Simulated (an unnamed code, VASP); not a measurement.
**MoSe2: VASP beside the unnamed code**

Contents of POSCAR:

```
MoSe2
1.0
    3.2996092086      0.0000000000      0.0000000000
   -1.6498046043      2.8575453972      0.0000000000
    0.0000000000      0.0000000000     12.9957797838
Mo Se
2 4
Direct
    0.3333333333      0.6666666667      0.2500000000
    0.6666666667      0.3333333333      0.7500000000
    0.3333333333      0.6666666667      0.6224987904
    0.6666666667      0.3333333333      0.1224987904
    0.3333333333      0.6666666667      0.8775012096
    0.6666666667      0.3333333333      0.3775012096
```

File INCAR.step1:

```
PREC = Accurate
ENCUT = 550
ISMEAR = 0
SIGMA = 0.02
LREAL = F
LASPH = T
NELM = 120
GGA = PE
ALGO = Normal
EDIFF = 1E-5
LWAVE = T
LCHARG = F
GGA_COMPAT = F
IBRION = 2
ISIF = 3
EDIFFG = -0.005
NELMIN = 4
NSW = 100
```

INCAR.step2

```
PREC = Accurate
ENCUT = 550
EDIFF = 1E-7
ISMEAR = 0
SIGMA = 0.02
LREAL = F
LASPH = T
NELM = 120
ALGO = Normal
ISIF = 3
LWAVE = F
LCHARG = F
METAGGA = R2SCAN
LMIXTAU = T
IVDW = 12
VDW_S6 = 1.0
VDW_S8 = 0.78981345
VDW_A1 = 0.49484001
VDW_A2 = 5.73083694
IBRION = 2
NSW = 100
EDIFFG = -0.005
ISTART = 1
GGA_COMPAT = F
NELMIN = 4
```

File KPOINTS:

```
Automatic mesh
0
Gamma
  9 9 2
```

Input for the unnamed code:

```yaml
crystal:
  lattice:
    - [3.2996091951, 0.0, 0.0]
    - [-1.6498045976, 2.8575453855, 0.0]
    - [0.0, 0.0, 12.9957797396]
  atoms:
    - { symbol: Mo, position: [0.3333333333, 0.6666666667, 0.25] }
    - { symbol: Mo, position: [0.6666666667, 0.3333333333, 0.75] }
    - { symbol: Se, position: [0.3333333333, 0.6666666667, 0.6224987896] }
    - { symbol: Se, position: [0.6666666667, 0.3333333333, 0.1224987896] }
    - { symbol: Se, position: [0.3333333333, 0.6666666667, 0.8775012104] }
    - { symbol: Se, position: [0.6666666667, 0.3333333333, 0.3775012104] }
basis:
  ecutwfc: 500
kpoints:
  mp_grid: { grid: [9, 9, 2] }
hamiltonian:
  xc: r2scan
  dispersion: d3bj
scf:
  occupations: { method: gaussian, width: 0.02 }
output:
  forces: true
  stress: true
  eigenvalues: true
  write_density: true
  write_potential: true
  elf: true
  volumetric_format: npy
relax:
  adjacent_minimum: "off"
  f_tol: 0.005
  max_steps: 80
  cell: { stress_tol: 0.05 }
```

Alike in both runs: task relaxation of cell and atoms; functional r2SCAN; dispersion D3(BJ); k mesh 9 × 9 × 2; occupations gaussian, width 0.02 eV; no spin polarisation.

|  | VASP | unnamed code |
| --- | --- | --- |
| version | VASP 6.6.1 | unnamed code |
| potentials or method | VASP PAW PBE potentials, release 64 (Mo_sv, Se) | scalar-relativistic, plane waves, PAW |
| plane-wave cutoff (eV) | 550 | 500 |
| valence electrons in the cell | 52 | 92 |

```tsv
	VASP	unnamed code	unnamed code less VASP
gap on the k mesh at the Fermi level, each at its own relaxed structure (eV)	1.06	1.08	+0.012
relaxed volume (Å³/atom)	20.48	20.47	-0.007
relaxed length of the cell vector where the two differ most in proportion (Å)	13.001	13.013	+0.0123
```

VASP's potentials were made for PBE, not for r2SCAN. VASP's potentials hold 52 valence electrons a cell and the unnamed code's 92, so a difference there can come from the potentials and not from the codes. The unnamed code's warnings: dispersion damping borrowed.

Run times:

- unnamed code: 20 s of wall time on 4 threads of an Arm Neoverse V2, started by `dft run input.yaml --threads 4 --pin off --max-ram 10240MiB --backend cpu --events-out ev --progress --plain --runs-dir out`.

Each time is that of a single run on a shared host, so it is rough. The unnamed code's time covers its whole relaxation, of 4 steps. The unnamed code was a development build. These times show the scale of the cost.
